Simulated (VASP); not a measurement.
# GaP in VASP: notebook

The runs below take GaP through single point, with PBE.

Everything below comes from runs of VASP 6.6.1. Logs are shortened: lines on timing, memory, paths and dates and some standing lists are left out, and cuts for length are marked.

### Step 1. The cell of the first run

It takes space group F-43m (No. 216, cubic). The conventional cell has a = 5.451 Å, b = 5.451 Å, c = 5.451 Å, α = 90.00°, β = 90.00°, γ = 90.00°. Within 3.1 Å of Ga (site symmetry -43m) lie 4 P at 2.36 Å. P (site symmetry -43m) has 4 Ga at 2.36 Å within 3.1 Å.

### Step 2. Single point, PBE

File INCAR:

```
SYSTEM = GaP
PREC     = Accurate       ! precision mode
ENCUT    = 500            ! plane-wave cutoff, eV
EDIFF    = 1E-6           ! SCF threshold, eV
ISMEAR   = -1             ! smearing method
SIGMA    = 0.05           ! smearing width, eV
LREAL    = .False.        ! projectors in reciprocal space
LASPH    = .True.         ! aspherical terms in the spheres
NELM     = 120            ! most SCF steps
ALGO     = Normal         ! electronic algorithm
ISIF     = 2              ! what is computed and relaxed
LWAVE    = .False.        ! write WAVECAR
LCHARG   = .False.        ! write CHGCAR
GGA      = PE             ! functional
NBANDS   = 16             ! bands
GGA_COMPAT= .False.
```

File KPOINTS:

```
regular mesh
0
Gamma
  6 6 6
  0 0 0
```

File POSCAR:

```
GaP
1.0
    0.0000000000      2.7252500000      2.7252500000
    2.7252500000      0.0000000000      2.7252500000
    2.7252500000      2.7252500000      0.0000000000
Ga P
1 1
Direct
    0.0000000000      0.0000000000      0.0000000000
    0.2500000000      0.2500000000      0.2500000000
```

Potentials or basis: VASP PAW PBE potentials, release 64 (Ga_d, P).

The run is started by

```sh
$ cat potpaw_PBE.64/Ga_d/POTCAR potpaw_PBE.64/P/POTCAR > POTCAR
$ mpirun -np 1 vasp_std > vasp.out
```

OUTCAR:

```text
SYSTEM = GaP
   PREC = Accurate
   ENCUT = 500
   EDIFF = 1E-6
   ISMEAR = -1
   LREAL = .False.
   LASPH = .True.
   NELM = 120
   ISIF = 2
   GGA = PE

 ion  position               nearest neighbor table
   1  0.000  0.000  0.000-   2 2.36   2 2.36   2 2.36   2 2.36
   2  0.250  0.250  0.250-   1 2.36   1 2.36   1 2.36   1 2.36

  LATTYP: Found a face centered cubic cell.
 ALAT       =     5.4505000000

  Lattice vectors:

 A1 = (   0.0000000000,   2.7252500000,   2.7252500000)
 A2 = (   2.7252500000,   0.0000000000,   2.7252500000)
 A3 = (   2.7252500000,   2.7252500000,   0.0000000000)

Analysis of symmetry for initial positions (statically):
=====================================================================
 Subroutine PRICEL returns:
 Original cell was already a primitive cell.

 Routine SETGRP: Setting up the symmetry group for a
 face centered cubic supercell.

 Subroutine GETGRP returns: Found 24 space group operations
 (whereof 24 operations were pure point group operations)
 out of a pool of 48 trial point group operations.

The static configuration has the point symmetry T_d .

Analysis of symmetry for dynamics (positions and initial velocities):
=====================================================================
 Subroutine PRICEL returns:
 Original cell was already a primitive cell.

 Routine SETGRP: Setting up the symmetry group for a
 face centered cubic supercell.

 Subroutine GETGRP returns: Found 24 space group operations
 (whereof 24 operations were pure point group operations)
 out of a pool of 48 trial point group operations.

The dynamic configuration has the point symmetry T_d .

 Subroutine INISYM returns: Found 24 space group operations
 (whereof 24 operations are pure point group operations),
 and found     1 'primitive' translations

----------------------------------------------------------------------------------------

                                     Primitive cell

  volume of cell :      40.4808

  direct lattice vectors                    reciprocal lattice vectors
     0.000000000  2.725250000  2.725250000    -0.183469406  0.183469406  0.183469406
     2.725250000  0.000000000  2.725250000     0.183469406 -0.183469406  0.183469406
[... 69 lines left out ...]
   ICHARG =      2    charge: 1-file 2-atom 10-const
   ISPIN  =      1    spin polarized calculation?
   LNONCOLLINEAR =      F non collinear calculations
   LSORBIT =      F    spin-orbit coupling
   LASPH  =      T    aspherical Exc in radial PAW
   ENCUT  =  500.0 eV  36.75 Ry    6.06 a.u.   7.03  7.03  7.03*2*pi/ulx,y,z
   NELM   =    120;   NELMIN=  2; NELMDL= -5     # of ELM steps
   EDIFF  = 0.1E-05   stopping-criterion for ELM
   LREAL  =      F    real-space projection
   EDIFFG = 0.1E-04   stopping-criterion for IOM
   NSW    =      0    number of steps for IOM
   IBRION =     -1    ionic relax: 0-MD 1-quasi-New 2-CG
   NFREE  =      0    steps in history (QN), initial steepest desc. (CG)
   ISIF   =      2    stress and relaxation
   ISYM   =      2    0-nonsym 1-usesym 2-fastsym
   POTIM  = 0.5000    time-step for ionic-motion
   TEBEG  =    0.0;   TEEND  =   0.0 temperature during run
   PSTRESS=    0.0 pullay stress
   NELECT =      18.0000    total number of electrons
   NUPDOWN=      -1.0000    fix difference up-down
   EMIN   =  10.00;   EMAX   =-10.00  energy-range for DOS
   EFERMI =   0.00;   METHOD = LEGACY
   ISMEAR =    -1;   SIGMA  =   0.05  broadening in eV -4-tet -1-fermi 0-gaus
   EFERMI_NEDOS =   21; number of points for ismear=-14 and -15
   IALGO  =     38    algorithm
   IMIX   =      4    mixing-type and parameters
     AMIX     =   0.40;   BMIX     =  1.00
     AMIX_MAG =   1.60;   BMIX_MAG =  1.00
  volume/ion in A,a.u.               =      20.24       136.59
  Fermi-wavevector in a.u.,A,eV,Ry     =   1.249538  2.361284 21.243377  1.561344
  Thomas-Fermi vector in A             =   2.383574
   LORBIT       =      0    0 simple, 1 ext, 2 COOP (PROOUT), +10 PAW based schemes
   GGA     = PE    functional components
   LHFCALC =     F    Hartree Fock is set to
   AEXX    =    0.0000 exact exchange contribution
   IVDW    =     0    specifies the selected vdW correction
   LEPSILON=     F    determine dielectric tensor
   LRPA    =     F    only Hartree local field effects (RPA)
 non-spin polarized calculation
  energy-cutoff  :      500.00
  volume of cell :       40.48
 maximum number of plane-waves:      1056
   NGX = 13   NGY = 13   NGZ = 13

 number of electron      18.0000016 magnetization

 Free energy of the ion-electron system (eV)
  ---------------------------------------------------
  ext. energy  EPLUGINS =         0.00000000
  ---------------------------------------------------
  free energy    TOTEN  =        -9.10227132 eV

  energy without entropy =       -9.10227131  energy(sigma->0) =       -9.10227131

 E-fermi :   5.4652     XC(G=0):  -9.8301

 val. band max:        4.6587766119   @ k =   0.0000   0.0000   0.0000
 cond. band min:       6.3097571064   @ k =   0.5000   0.5000   0.0000
 fundamental gap:      1.6509804945
 Fermi energy:         5.4651954600

 k-point     1 :       0.0000    0.0000    0.0000
  band No.  band energies     occupation
      1      -9.8992      2.00000
      2      -9.8992      2.00000
      3      -9.8992      2.00000
      4      -9.7997      2.00000
      5      -9.7997      2.00000
      6      -7.8342      2.00000
[... 281 lines left out ...]
      3      -9.8391      2.00000
      4      -9.8202      2.00000
      5      -9.7865      2.00000
      6      -4.7986      2.00000
[... 8 lines left out ...]
     15      16.5627      0.00000
     16      18.2634      0.00000

------------------------ aborting loop because EDIFF is reached ----------------------------------------

  FORCE on cell =-STRESS in cart. coord.  units (eV):
  Direction    XX          YY          ZZ          XY          YZ          ZX
  --------------------------------------------------------------------------------------
  -------------------------------------------------------------------------------------
  Total        0.6165501      0.6165501      0.6165501     -0.0000000      0.0000000     -0.0000000
  in kB       24.4022539     24.4022539     24.4022539     -0.0000000      0.0000000     -0.0000000
  external PRESSURE =      24.4022539 kB  Pullay stress =       0.0000000 kB

 VOLUME and BASIS-vectors are now :
 -----------------------------------------------------------------------------
  energy-cutoff  :      500.00
  volume of cell :       40.48
      direct lattice vectors                 reciprocal lattice vectors
     0.000000000  2.725250000  2.725250000    -0.183469406  0.183469406  0.183469406
     2.725250000  0.000000000  2.725250000     0.183469406 -0.183469406  0.183469406
     2.725250000  2.725250000  0.000000000     0.183469406  0.183469406 -0.183469406

 POSITION                                       TOTAL-FORCE (eV/Angst)
 -----------------------------------------------------------------------------------
      0.00000      0.00000      0.00000         0.000000      0.000000      0.000000
      1.36262      1.36262      1.36262        -0.000000     -0.000000     -0.000000
 -----------------------------------------------------------------------------------
    total drift:                                0.000001      0.000001      0.000001

  FREE ENERGIE OF THE ION-ELECTRON SYSTEM (eV)
  ---------------------------------------------------
  free  energy   TOTEN  =        -9.1022713151 eV

  energy  without entropy=       -9.1022713101  energy(sigma->0) =       -9.10227131
```

OSZICAR:

```text
N       E                     dE             d eps       ncg     rms          rms(c)
DAV:   1     0.818947521275E+02    0.81895E+02   -0.89581E+03   536   0.163E+03
DAV:   2    -0.308365493853E+01   -0.84978E+02   -0.80672E+02   600   0.315E+02
DAV:   3    -0.926669548452E+01   -0.61830E+01   -0.61658E+01   600   0.654E+01
DAV:   4    -0.937314988514E+01   -0.10645E+00   -0.10642E+00   672   0.926E+00
DAV:   5    -0.937550383074E+01   -0.23539E-02   -0.23535E-02   600   0.114E+00    0.425E+00
DAV:   6    -0.912906004348E+01    0.24644E+00   -0.38009E-01   808   0.105E+01    0.282E+00
DAV:   7    -0.910133009295E+01    0.27730E-01   -0.96284E-02   648   0.208E+00    0.112E+00
DAV:   8    -0.910171242049E+01   -0.38233E-03   -0.13708E-02   616   0.141E+00    0.200E-01
DAV:   9    -0.910212711813E+01   -0.41470E-03   -0.13453E-03   624   0.504E-01    0.817E-02
DAV:  10    -0.910219938680E+01   -0.72269E-04   -0.11202E-04   760   0.117E-01    0.404E-02
DAV:  11    -0.910227165109E+01   -0.72264E-04   -0.98568E-05   560   0.820E-02    0.514E-03
DAV:  12    -0.910227131510E+01    0.33599E-06   -0.27428E-06   632   0.208E-02
   1 F= -.91022713E+01 E0= -.91022713E+01  d E =-.499366E-08
```

stdout:

```text
POSCAR found type information on POSCAR GaP
 POSCAR found :  2 types and       2 ions
 scaLAPACK will be used
 LDA part: xc-table for (Slater+PW92), standard interpolation
 POSCAR, INCAR and KPOINTS ok, starting setup
 FFT: planning ... GRIDC
 FFT: planning ... GRID_SOFT
 FFT: planning ... GRID
 WAVECAR not read
 entering main loop
```

Run time: 23 s. Hardware: 1 thread of AMD EPYC 7R13, shared host; peak memory 0.12 GiB.

What came out:

- Free energy: -9.1023 eV
- Pressure: 2.4 GPa
- Band gap on the k mesh: 1.65 eV (least direct gap 1.82 eV)

Levels at points of the mesh, in eV from the valence-band top:
```
           k point  band 5  band 6  band 7  band 8  band 9  band 10  band 11  band 12  band 13  band 14
(0.00, 0.00, 0.00)  -14.46  -12.49    0.00    0.00    0.00     1.82     3.89     3.89     3.89     8.80
(0.50, 0.00, 0.00)  -14.45  -10.43   -6.63   -1.12   -1.12     1.67     4.72     4.72     8.28    10.89
(0.50, 0.50, 0.00)  -14.44   -9.53   -6.76   -2.68   -2.68     1.65     1.82    10.59    10.59    11.20
```

A k mesh can miss the band edges. A hybrid or GW would open this gap; PBE tends to underestimate it.

### Step 3. Single point, PBE

File INCAR:

```
SYSTEM = GaP
  PREC = Accurate
  ENCUT = 500
  EDIFF = 1E-6
  ISMEAR = -1
  SIGMA = 0.05
  LREAL = .FALSE.
  LASPH = .TRUE.
  NELM = 120
  ALGO = Normal
  ISIF = 2
  LWAVE = .FALSE.
  LCHARG = .TRUE.
  GGA = PE
  LELF = .TRUE.
  LVHAR = .TRUE.
  NBANDS = 16
  GGA_COMPAT = .FALSE.
```

File KPOINTS:

```
regular mesh
0
G
  6 6 6
  0 0 0
```

File POSCAR:

```
GaP
1.0
   -0.0136262500      2.7252500000      2.7252500000
    2.7252500000     -0.0136262500      2.7252500000
    2.7116237500      2.7116237500      0.0000000000
Ga P
1 1
Direct
    0.0000000000      0.0000000000      0.0000000000
    0.2500000000      0.2500000000      0.2500000000
```

Potentials or basis: VASP PAW PBE potentials, release 64 (Ga_d, P).

The run is started by

```sh
$ cat potpaw_PBE.64/Ga_d/POTCAR potpaw_PBE.64/P/POTCAR > POTCAR
$ mpirun -np 1 vasp_std > vasp.out
```

It took 60 s on 1 thread of AMD EPYC 7R13, shared host; peak memory 0.14 GiB.

It converged, with:

```yaml
Free_energy: -9.1011 eV
Pressure: 2.5 GPa
Largest_force: 0.077 eV/Å
Band_gap_on_the_k_mesh: 1.61 eV (least direct gap 1.81 eV)
```

Forces in eV/Å, atoms in the order of the input:
```
Ga   0.000  0.000 -0.077
P    0.000  0.000  0.077
```

Stress tensor (GPa, compression positive):
```
2.46 0.91 0.00
0.91 2.46 0.00
0.00 0.00 2.45
```

Levels at points of the mesh, in eV from the valence-band top:
| k point | band 6 | band 7 | band 8 | band 9 | band 10 | band 11 | band 12 | band 13 |
| --- | --- | --- | --- | --- | --- | --- | --- | --- |
| (0.00, 0.00, 0.00) | -12.51 | -0.03 | -0.02 | 0.00 | 1.81 | 3.80 | 3.87 | 3.94 |
| (0.50, 0.00, 0.00) | -10.47 | -6.64 | -1.11 | -1.11 | 1.70 | 4.68 | 4.76 | 8.29 |
| (0.50, 0.50, 0.00) | -9.54 | -6.77 | -2.75 | -2.65 | 1.61 | 1.82 | 10.57 | 10.59 |
| (0.00, 0.00, 0.50) | -10.41 | -6.66 | -1.16 | -1.16 | 1.61 | 4.64 | 4.72 | 8.25 |
| (0.50, 0.00, 0.50) | -9.54 | -6.77 | -2.70 | -2.70 | 1.63 | 1.80 | 10.56 | 10.57 |

A k mesh can miss the band edges.
